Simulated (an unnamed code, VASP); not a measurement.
# Two plane-wave programs on ZrO2

```
Zr O
1.0
     0.00000    2.49382    2.49382
     2.49382    0.00000    2.49382
     2.49382    2.49382    0.00000
Zr O
1 2
Direct
  0.00000 0.00000 0.00000
  0.25000 0.25000 0.25000
  0.75000 0.75000 0.75000
```

Change from the starting cell: hydrostatic strain -2.0%.

Alike in both runs: task single point; functional r2SCAN; k mesh 8 × 8 × 8; non-collinear spin, spin-orbit coupling.

|  | VASP | unnamed code |
| --- | --- | --- |
| version | VASP 6.6.1 | unnamed code |
| potentials or method | VASP PAW PBE potentials, release 64 (Zr_sv, O) | plane waves, PAW |
| plane-wave cutoff (eV) | 660 | 500 |
| occupations | gaussian, width 0.01 eV | fixed |
| valence electrons in the cell | 24 | 24 |

```csv
,VASP,unnamed code,unnamed code less VASP
pressure (GPa),17.8,17.6,-0.16
```

VASP's potentials were made for PBE, not for r2SCAN.

Run times:

|  | VASP | unnamed code |
| --- | --- | --- |
| wall time | not given | 4.5 s |
| run on | 1 core | 2 threads |
| processor | virtual AMD Turin | AMD EPYC 7R13 (Zen 3) |
| GPUs | none | 1 NVIDIA H100 GPU |
| launch command | `mpirun -np 1 vasp_ncl > vasp.out` | not recorded |

Each run was timed once on a shared host, so it is rough. A time includes anything else that the run computed. The unnamed code was a development build.
